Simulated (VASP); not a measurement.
# WS2 (R3m) in VASP: a series of runs

The runs below take WS2 through single point, with PBEsol+D3(BJ).

Everything below comes from runs of VASP 6.6.1. Logs are shortened: lines on timing, memory, paths and dates and some standing lists are left out, and cuts for length are marked.

### Step 1. The cell of the first run

Symmetry: R3m, No. 160, trigonal system. The conventional cell has a = 3.294 Å, b = 3.294 Å, c = 15.725 Å, α = 90.00°, β = 90.00°, γ = 120.00°. Within 3.1 Å of W (site symmetry 3m) lie 6 S at 2.37 Å. S (site symmetry 3m) has 3 W at 2.37 Å and 4 S at 2.82 to 3.08 Å within 3.1 Å. Within 3.1 Å of S (site symmetry 3m) lie 3 W at 2.37 Å and 4 S at 2.82 to 3.08 Å.

### Step 2. Single point, PBEsol+D3(BJ)

INCAR

```
  PREC = Accurate
  ENCUT = 520
  EDIFF = 1E-6
  ISMEAR = 0
  SIGMA = 0.05
  LREAL = F
  LASPH = T
  NELM = 60
  ALGO = Normal
  ISIF = 2
  LWAVE = F
  LCHARG = F
  GGA = PS
  IVDW = 12
  NBANDS = 20
```

KPOINTS

```
Automatic mesh
0
Gamma
  12 12 12
```

POSCAR

```
WS2
1.0
    1.6470490549      0.9509242152      5.2415810974
   -1.6470490549      0.9509242152      5.2415810974
    0.0000000000     -1.9018484304      5.2415810974
W S
1 2
Direct
    0.9993606434      0.9993606434      0.9993606434
    0.7554860797      0.7554860797      0.7554860797
    0.5764532769      0.5764532769      0.5764532769
```

Potentials or basis: VASP PAW PBE potentials, release 64 (W_sv, S).

Command:

```console
$ cat potpaw_PBE.64/W_sv/POTCAR potpaw_PBE.64/S/POTCAR > POTCAR
$ mpirun -np 1 vasp_std > vasp.out
```

OUTCAR:

```text
PREC = Accurate
   ENCUT = 520
   EDIFF = 1E-6
   ISMEAR = 0
   LREAL = F
   LASPH = T
   NELM = 60
   ISIF = 2
   GGA = PS
   IVDW = 12
 IVDW          = 12

 ion  position               nearest neighbor table
   1  0.999  0.999  0.999-   2 2.37   2 2.37   2 2.37   3 2.37   3 2.37   3 2.37
   2  0.755  0.755  0.755-   1 2.37   1 2.37   1 2.37
   3  0.576  0.576  0.576-   1 2.37   1 2.37   1 2.37

  LATTYP: Found a trigonal (rhomboedric) cell.
 ALAT       =     5.5759483366
 COS(alpha) =     0.8254959215

  Lattice vectors:

 A1 = (   1.6470490549,   0.9509242152,   5.2415810974)
 A2 = (  -1.6470490549,   0.9509242152,   5.2415810974)
 A3 = (   0.0000000000,  -1.9018484304,   5.2415810974)

Analysis of symmetry for initial positions (statically):
=====================================================================
 Subroutine PRICEL returns:
 Original cell was already a primitive cell.

 Routine SETGRP: Setting up the symmetry group for a
 trigonal (rhombohedral) supercell.

 Subroutine GETGRP returns: Found  6 space group operations
 (whereof  6 operations were pure point group operations)
 out of a pool of 12 trial point group operations.

The static configuration has the point symmetry C_3v.

Analysis of symmetry for dynamics (positions and initial velocities):
=====================================================================
 Subroutine PRICEL returns:
 Original cell was already a primitive cell.

 Routine SETGRP: Setting up the symmetry group for a
 trigonal (rhombohedral) supercell.

 Subroutine GETGRP returns: Found  6 space group operations
 (whereof  6 operations were pure point group operations)
 out of a pool of 12 trial point group operations.

The dynamic configuration has the point symmetry C_3v.

 Subroutine INISYM returns: Found  6 space group operations
 (whereof  6 operations are pure point group operations),
 and found     1 'primitive' translations

----------------------------------------------------------------------------------------

                                     Primitive cell

  volume of cell :      49.2568

  direct lattice vectors                    reciprocal lattice vectors
     1.647049055  0.950924215  5.241581097     0.303573229  0.175268086  0.063594043
    -1.647049055  0.950924215  5.241581097    -0.303573229  0.175268086  0.063594043
     0.000000000 -1.901848430  5.241581097     0.000000000 -0.350536171  0.063594043

  length of vectors
     5.575948337  5.575948337  5.575948337     0.356258066  0.356258066  0.356258066

  position of ions in fractional coordinates (direct lattice)
     0.999360643  0.999360643  0.999360643
     0.755486080  0.755486080  0.755486080
     0.576453277  0.576453277  0.576453277

  ion indices of the primitive-cell ions
   primitive index   ion index
                 1           1
                 2           2
                 3           3

----------------------------------------------------------------------------------------

 KPOINTS: Automatic mesh

Automatic generation of k-mesh.
 Grid dimensions read from file:
 generate k-points for:   12   12   12

 Generating k-lattice:

  Cartesian coordinates                     Fractional coordinates (reciprocal lattice)
     0.025297769  0.014605674  0.005299504     0.083333333  0.000000000 -0.000000000
    -0.025297769  0.014605674  0.005299504     0.000000000  0.083333333 -0.000000000
     0.000000000 -0.029211348  0.005299504    -0.000000000 -0.000000000  0.083333333

  Length of vectors
     0.029688172  0.029688172  0.029688172

  Shift w.r.t. Gamma in fractional coordinates (k-lattice)
     0.000000000  0.000000000  0.000000000

 Subroutine IBZKPT returns following result:
 ===========================================

 Found    189 irreducible k-points:

 Following reciprocal coordinates:
            Coordinates               Weight
  0.000000  0.000000  0.000000      1.000000
  0.083333  0.000000  0.000000      6.000000
  0.166667  0.000000  0.000000      6.000000
  0.250000  0.000000  0.000000      6.000000
  0.333333 -0.000000 -0.000000      6.000000
  0.416667  0.000000  0.000000      6.000000
[... 16 lines left out ...]
  0.500000  0.166667  0.000000     12.000000
 -0.416667  0.166667 -0.000000     12.000000
 [... further k-points ...]
   k-points           NKPTS =    189   k-points in BZ     NKDIM =    189   number of bands    NBANDS=     20
   number of dos      NEDOS =    301   number of ions     NIONS =      3
   total plane-waves  NPLWV =  74088
   dimension x,y,z NGX =    42 NGY =   42 NGZ =   42
   dimension x,y,z NGXF=    84 NGYF=   84 NGZF=   84
   ions per type =               1   2
   NGX,Y,Z   is equivalent  to a cutoff of  12.52, 12.52, 12.52 a.u.
   NGXF,Y,Z  is equivalent  to a cutoff of  25.04, 25.04, 25.04 a.u.
 SYSTEM =  unknown system
   PREC   = accura    normal or accurate (medium, high low for compatibility)
   ISTART =      0    job   : 0-new  1-cont  2-samecut
   ICHARG =      2    charge: 1-file 2-atom 10-const
   ISPIN  =      1    spin polarized calculation?
   LNONCOLLINEAR =      F non collinear calculations
   LSORBIT =      F    spin-orbit coupling
   LASPH  =      T    aspherical Exc in radial PAW
   ENCUT  =  520.0 eV  38.22 Ry    6.18 a.u.  10.37 10.37 10.37*2*pi/ulx,y,z
   NELM   =     60;   NELMIN=  2; NELMDL= -5     # of ELM steps
   EDIFF  = 0.1E-05   stopping-criterion for ELM
   LREAL  =      F    real-space projection
   EDIFFG = 0.1E-04   stopping-criterion for IOM
   NSW    =      0    number of steps for IOM
   IBRION =     -1    ionic relax: 0-MD 1-quasi-New 2-CG
   NFREE  =      0    steps in history (QN), initial steepest desc. (CG)
   ISIF   =      2    stress and relaxation
   ISYM   =      2    0-nonsym 1-usesym 2-fastsym
   POTIM  = 0.5000    time-step for ionic-motion
   TEBEG  =    0.0;   TEEND  =   0.0 temperature during run
   PSTRESS=    0.0 pullay stress
   NELECT =      26.0000    total number of electrons
   NUPDOWN=      -1.0000    fix difference up-down
   EMIN   =  10.00;   EMAX   =-10.00  energy-range for DOS
   EFERMI =   0.00;   METHOD = LEGACY
   ISMEAR =     0;   SIGMA  =   0.05  broadening in eV -4-tet -1-fermi 0-gaus
   EFERMI_NEDOS =   21; number of points for ismear=-14 and -15
   IALGO  =     38    algorithm
   IMIX   =      4    mixing-type and parameters
     AMIX     =   0.40;   BMIX     =  1.00
     AMIX_MAG =   1.60;   BMIX_MAG =  1.00
  volume/ion in A,a.u.               =      16.42       110.80
  Fermi-wavevector in a.u.,A,eV,Ry     =   1.323053  2.500208 23.816584  1.750470
  Thomas-Fermi vector in A             =   2.452689
   LORBIT       =      0    0 simple, 1 ext, 2 COOP (PROOUT), +10 PAW based schemes
   GGA     = PS    functional components
   LHFCALC =     F    Hartree Fock is set to
   AEXX    =    0.0000 exact exchange contribution
   IVDW    =    12    specifies the selected vdW correction
   LEPSILON=     F    determine dielectric tensor
   LRPA    =     F    only Hartree local field effects (RPA)
 non-spin polarized calculation
 Gauss-broadening in eV      SIGMA  =   0.05
  energy-cutoff  :      520.00
  volume of cell :       49.26
 maximum number of plane-waves:      1342
 NGX is ok and might be reduce to    42

 number of electron      26.0000000 magnetization

 Free energy of the ion-electron system (eV)
  ---------------------------------------------------
  ext. energy  EPLUGINS =         0.00000000
  ---------------------------------------------------
  free energy    TOTEN  =       -24.68681153 eV

  energy without entropy =      -24.68634176  energy(sigma->0) =      -24.68657665

 E-fermi :   8.8535     XC(G=0): -11.6237

 val. band max:        8.8380658095   @ k =   0.1667   0.1667   0.0833
 cond. band min:       8.8569140133   @ k =   0.3333   0.3333   0.2500
 fundamental gap:      0.0188482038
 Fermi energy:         8.8535069036

 k-point     1 :       0.0000    0.0000    0.0000
  band No.  band energies     occupation
      1     -66.1235      2.00000
      2     -30.3451      2.00000
      3     -30.3451      2.00000
      4     -30.3342      2.00000
      5      -7.6373      2.00000
      6      -4.3879      2.00000
[... 12 lines left out ...]
     19      15.2632      0.00000
     20      17.8692      0.00000

 k-point     2 :       0.0833    0.0000    0.0000
  band No.  band energies     occupation
      1     -66.1228      2.00000
      2     -30.3628      2.00000
      3     -30.3491      2.00000
      4     -30.3310      2.00000
      5      -7.5273      2.00000
      6      -4.3959      2.00000
[... 12 lines left out ...]
     19      15.6859      0.00000
     20      17.6059      0.00000

 k-point     3 :       0.1667    0.0000    0.0000
  band No.  band energies     occupation
      1     -66.1208      2.00000
      2     -30.4108      2.00000
      3     -30.3602      2.00000
      4     -30.3223      2.00000
      5      -7.2140      2.00000
      6      -4.4151      2.00000
[... 12 lines left out ...]
     19      16.2215      0.00000
     20      17.4002      0.00000

 k-point     4 :       0.2500    0.0000    0.0000
  band No.  band energies     occupation
      1     -66.1181      2.00000
      2     -30.4757      2.00000
      3     -30.3753      2.00000
      4     -30.3105      2.00000
      5      -6.7488      2.00000
      6      -4.4363      2.00000
[... 429 lines left out ...]
 k-point    23 :       0.5000    0.1667    0.0000
  band No.  band energies     occupation
      1     -66.1126      2.00000
      2     -30.5714      2.00000
      3     -30.4380      2.00000
      4     -30.2867      2.00000
      5      -5.5662      2.00000
      6      -4.5379      2.00000
[... 12 lines left out ...]
     19      16.2036      0.00000
     20      17.3672      0.00000

 k-point    24 :      -0.4167    0.1667   -0.0000
  band No.  band energies     occupation
      1     -66.1120      2.00000
      2     -30.5827      2.00000
      3     -30.4450      2.00000
      4     -30.2839      2.00000
      5      -5.4361      2.00000
      6      -4.4996      2.00000
[... 12 lines left out ...]
     19      16.1309      0.00000
     20      17.4379      0.00000

 [... further k-points ...]

------------------------ aborting loop because EDIFF is reached ----------------------------------------

 Edisp (eV)   -1.25809

 E8    (eV) :    -0.8173

  FORCE on cell =-STRESS in cart. coord.  units (eV):
  Direction    XX          YY          ZZ          XY          YZ          ZX
  --------------------------------------------------------------------------------------
  -------------------------------------------------------------------------------------
  Total      -2.25504    -2.25504     7.00801     0.00000     0.00000     0.00000
  in kB     -73.34967   -73.34967   227.94972     0.00000     0.00000     0.00000
  external pressure =       27.08 kB  Pullay stress =        0.00 kB

 VOLUME and BASIS-vectors are now :
 -----------------------------------------------------------------------------
  energy-cutoff  :      520.00
  volume of cell :       49.26
      direct lattice vectors                 reciprocal lattice vectors
     1.647049055  0.950924215  5.241581097     0.303573229  0.175268086  0.063594043
    -1.647049055  0.950924215  5.241581097    -0.303573229  0.175268086  0.063594043
     0.000000000 -1.901848430  5.241581097     0.000000000 -0.350536171  0.063594043

 POSITION                                       TOTAL-FORCE (eV/Angst)
 -----------------------------------------------------------------------------------
      0.00000      0.00000     15.71469         0.000000     -0.000000      0.025182
      0.00000      0.00000     11.87982         0.000000      0.000000      1.850201
      0.00000      0.00000      9.06458         0.000000      0.000000     -1.875383
 -----------------------------------------------------------------------------------
    total drift:                                0.000000      0.000000     -0.000144

  FREE ENERGIE OF THE ION-ELECTRON SYSTEM (eV)
  ---------------------------------------------------
  free  energy   TOTEN  =       -25.9449026577 eV

  energy  without entropy=      -25.9444328859  energy(sigma->0) =      -25.94466777
```

Run time: 4.7 min. Hardware: 1 thread of AMD EPYC 9R45 (Zen 5), shared host; peak memory 0.35 GiB.

Results:

```yaml
Free_energy: -25.9449 eV
Pressure: 2.7 GPa
Largest_force: 1.875 eV/Å
Band_gap_on_the_k_mesh: zero (bands 13 and 14 overlap by 0.64 eV)
Dispersion_energy_per_atom: -0.419 eV
```

Forces in eV/Å, atoms in the order of the input:
```
W    0.000  0.000  0.025
S    0.000  0.000  1.850
S    0.000  0.000 -1.875
```

Caveat: the stress differs along the axes, from -7 to 23 GPa; the PAW data sets were made with another functional, which shifts forces and pressure a little; spin-orbit coupling is left out, which moves the levels of the heavy elements.

### Step 3. Single point, PBEsol+D3(BJ)

INCAR

```
PREC     = Accurate       # precision mode
ENCUT    = 520            # plane-wave cutoff, eV
EDIFF    = 1E-6           # SCF threshold, eV
ISMEAR   = 0              # smearing method
SIGMA    = 0.05           # smearing width, eV
LREAL    = F              # projectors in reciprocal space
LASPH    = T              # aspherical terms in the spheres
NELM     = 100            # most SCF steps
ALGO     = Normal         # electronic algorithm
ISIF     = 2              # what is computed and relaxed
LWAVE    = F              # write WAVECAR
LCHARG   = F              # write CHGCAR
GGA      = PS             # functional
IVDW     = 12             # dispersion correction
NBANDS   = 20             # bands
```

KPOINTS is that of step 2.

POSCAR

```
WS2
1.0
    1.6041694216      0.9261676474      5.5255423345
   -1.6041694216      0.9261676474      5.5255423345
    0.0000000000     -1.8523352948      5.5255423344
W S
1 2
Direct
    0.9993606434      0.9993606434      0.9993606434
    0.7554860797      0.7554860797      0.7554860797
    0.5764532769      0.5764532769      0.5764532769
```

Potentials or basis: VASP PAW PBE potentials, release 64 (W_sv, S).

Command:

```console
$ cat potpaw_PBE.64/W_sv/POTCAR potpaw_PBE.64/S/POTCAR > POTCAR
$ mpirun -np 1 vasp_std > vasp.out
```

Run time: 6 min. Hardware: 1 thread of AMD EPYC 9R45 (Zen 5), shared host; peak memory 0.41 GiB.

The run converged. Its results:

```yaml
Free_energy: -26.3258 eV
Pressure: 1.5 GPa
Largest_force: 1.030 eV/Å
Band_gap_on_the_k_mesh: 0.06 eV (least direct gap 1.49 eV)
Dispersion_energy_per_atom: -0.419 eV
```

Forces on the atoms (eV/Å):
```
W    0.000  0.000  0.004
S    0.000  0.000  1.026
S    0.000  0.000 -1.030
```

Stress tensor (GPa, compression positive):
```
-4.06  0.00  0.00
 0.00 -4.06  0.00
 0.00  0.00 12.60
```

Levels at points of the mesh, in eV from the valence-band top:
| k point | band 11 | band 12 | band 13 | band 14 | band 15 | band 16 |
| --- | --- | --- | --- | --- | --- | --- |
| (0.00, 0.00, 0.00) | -3.44 | -1.46 | -0.92 | 1.29 | 1.29 | 2.09 |
| (0.50, 0.00, 0.00) | -2.79 | -2.74 | -2.32 | 1.36 | 1.77 | 2.88 |
| (0.50, 0.50, 0.00) | -3.72 | -3.25 | -2.25 | 1.22 | 1.84 | 2.49 |
| (0.50, 0.50, 0.50) | -3.33 | -3.33 | 0.00 | 1.51 | 1.51 | 1.73 |

Caveat: the stress differs along the axes, from -4 to 13 GPa; the PAW data sets were made with another functional, which shifts forces and pressure a little; spin-orbit coupling is left out, which moves the levels of the heavy elements. A k mesh can miss the band edges.
